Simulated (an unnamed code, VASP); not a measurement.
Au in VASP and in the unnamed code

```
CELL_PARAMETERS angstrom
2.70245 0.00000 0.00000
0.00000 2.70245 0.00000
0.00000 0.00000 2.70245
ATOMIC_POSITIONS crystal
Au 0.00000 0.00000 0.00000
```

Alike in both runs: task single point; functional LDA; k mesh 13 × 13 × 13; occupations fermi-dirac, width 0.1 eV; no spin polarisation.

```csv
,VASP,unnamed code
version,VASP 6.6.1,unnamed code
potentials or method,"VASP PAW LDA potentials, release 64 (Au), cutoff 520 eV","plane waves (420 eV) with PAW, scalar-relativistic"
valence electrons in the cell,11,19
```

```tsv
	VASP	unnamed code	unnamed code less VASP
pressure (GPa)	-4.7	-5.1	-0.43
```

LDA's correlation is that of Perdew and Zunger in VASP and of Perdew and Wang (1992) in the unnamed code. VASP's potentials hold 11 valence electrons a cell and the unnamed code's 19, so a difference there can come from the potentials and not from the codes.

Neither program's run includes spin-orbit coupling.

Cost of the runs:

- unnamed code: 0.71 s of wall time on 2 threads of an Arm Neoverse V1, started by `dft run input.yaml --threads 2 --pin off --max-ram 5120MiB --backend cpu --events-out ev --progress --plain --runs-dir out`.

Each run was timed once on a shared host, so it is rough. A time includes anything else that the run computed. The unnamed code was a development build.
